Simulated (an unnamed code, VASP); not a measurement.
**One calculation of Mo, two programs**

```
Mo
1.0
    -1.56592    1.56592    1.56592
     1.56592   -1.56592    1.56592
     1.56592    1.56592   -1.56592
Mo
1
Direct
  0.00000 0.00000 0.00000
```

Alike in both runs: functional PBE; dispersion D3(BJ); k mesh 15 × 15 × 15; no spin polarisation.

The unnamed code relaxed the structure, and its values are those at the end. VASP's run is a single point on that final structure, the one shown.

```csv
,VASP,unnamed code
version,VASP 6.6.1,unnamed code
potentials or method,"VASP PAW PBE potentials, release 64 (Mo_sv), cutoff 500 eV","plane waves, PAW"
occupations,"methfessel-paxton of order 1, width 0.1 eV",methfessel-paxton of order 1
valence electrons in the cell,14,14
```

|  | VASP | unnamed code | unnamed code less VASP |
| --- | --- | --- | --- |
| pressure (GPa) | 0.6 | 0.0 | -0.61 |
